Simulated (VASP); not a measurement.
Runs of VASP 6.6.1 on Mg2Si. It takes space group Fm-3m (No. 225, cubic). Conventional cell: a = 6.340 Å, b = 6.340 Å, c = 6.340 Å, α = 90.00°, β = 90.00°, γ = 90.00°. Mg (site symmetry -43m) has 4 Si at 2.75 Å and 6 Mg at 3.17 Å within 3.6 Å. Si (site symmetry m-3m) has 8 Mg at 2.75 Å within 3.6 Å. 

```csv
level,potentials or basis,spin,k mesh,cutoff (eV),smearing,gap on the mesh (eV),pressure (GPa)
LDA,"VASP PAW LDA potentials, release 64 (Mg, Si)",off,6 × 6 × 6,600,methfessel-paxton 0.6 eV,0.16,-2.4
BLYP,"VASP PAW PBE potentials, release 64 (Mg, Si)","collinear, zero start",2 × 2 × 2,600,gaussian 0.1 eV,0.20,3.2
PBE,"VASP PAW PBE potentials, release 64 (Mg, Si)",off,"2 × 2 × 2, shifted",520,gaussian 0.1 eV,(a),1.4
PBE+D3(BJ),"VASP PAW PBE potentials, release 64 (Mg, Si)",off,4 × 4 × 4,600,methfessel-paxton 0.1 eV,0.16,-1.9
PBE,"VASP PAW PBE potentials, release 64 (Mg, Si)",off,6 × 6 × 6,600,gaussian 0.01 eV,(c),0.5
PBEsol,"VASP PAW PBE potentials, release 64 (Mg, Si)",off,"2 × 2 × 2, shifted",600,gaussian 0.1 eV,2.04,(b)
```

Alike in all rows: task single point; cell as given.

Fill in the values left out.

(a) 0.53; (b) -1.0; (c) 0.19.

Caveats: some runs use coarse meshes; the PAW data sets were made with another functional, which shifts forces and pressure a little (some runs).

A k mesh can miss the band edges.

Wall time of the runs with 3 atoms in the input: LDA single point, 7.8 s; PBE+D3(BJ) single point, 18 s; PBEsol single point, 18 s; BLYP single point, 63 s; PBE single point (2 runs), 9.4 s to 3.3 min each. They ran on one MPI rank of AMD EPYC 9R45 (Zen 5) or Intel Xeon 8259CL. Launch command: `mpirun -np 1 vasp_std > vasp.out`. The times give a sense of scale, and aren't a controlled comparison. The hosts were shared with other jobs.
